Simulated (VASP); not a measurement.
GaGe: elastic constants with PBEsol

Crystal: GaGe.

```
Ge Ga
1.0
     0.00000    2.89784    2.89784
     2.89784    0.00000    2.89784
     2.89784    2.89784    0.00000
Ge Ga
1 1
Direct
  0.00000 0.00000 0.00000
  0.25000 0.25000 0.25000
```

```json
{"Program": "VASP 6.6.1", "Task": "elastic constants", "Functional": "PBEsol", "Potentials or basis": "VASP PAW PBE potentials, release 64 (Ge_d, Ga_d)", "Cutoff": "600 eV", "k mesh": "8 × 8 × 8", "Occupations": "fermi-dirac, width 0.05 eV", "Spin": "no spin polarisation", "Dipole correction": "no", "Ions in elastic constants": "relaxed", "Further INCAR settings": "ALGO = Normal; EDIFF = 1e-08; IBRION = 6; POTIM = 0.015; NSW = 1; ISIF = 3"}
```

| Property | Result |
| --- | --- |
| Elastic constants C11, C12, C44 | 46, 44, 6 GPa |
| Voigt bulk modulus | 45 GPa |
| Highest phonon frequency at Γ | 191 cm⁻¹ |

Phonon frequencies in cm⁻¹ (negative: imaginary):
| q point | frequencies |
| --- | --- |
| (0.000, 0.000, 0.000) | 0 0 0 191 191 191 |

Elastic tensor in Voigt notation (GPa, in the Cartesian axes of the cell as first typed):
```
46 44 44  0  0  0
44 46 44  0  0  0
44 44 46  0  0  0
 0  0  0  6  0  0
 0  0  0  0  6  0
 0  0  0  0  0  6
```

Clamped-ion elastic tensor (GPa):
```
46 44 44  0  0  0
44 46 44  0  0  0
44 44 46  0  0  0
 0  0  0 47  0  0
 0  0  0  0 47  0
 0  0  0  0  0 47
```

Run time: 9.7 min on 1 thread of Intel(R) Xeon(R) 6975P-C (Granite Rapids), with other jobs on the host, peak memory 0.4 GiB.

Note on the elastic constants: the cell is under a tension of 2.4 GPa (a pressure of −2.4 GPa), the mean of the first three numbers on OUTCAR's first "in kB" line. With IBRION = 6, VASP's tables follow a convention in which the nine constants of the upper-left block (C11, C12, …, C33) lack the cell's pressure, while stability, moduli and sound speeds follow from the slopes of stress against strain, which include it. So 2.4 GPa was taken from those nine, and the others, such as C44, are unchanged. That makes C11 46 GPa in place of 48, and the Voigt bulk modulus 45 GPa in place of 47.

Caveat: the cell is under stress, which shifts elastic constants; the PAW data sets were made with another functional, which shifts forces and pressure a little.
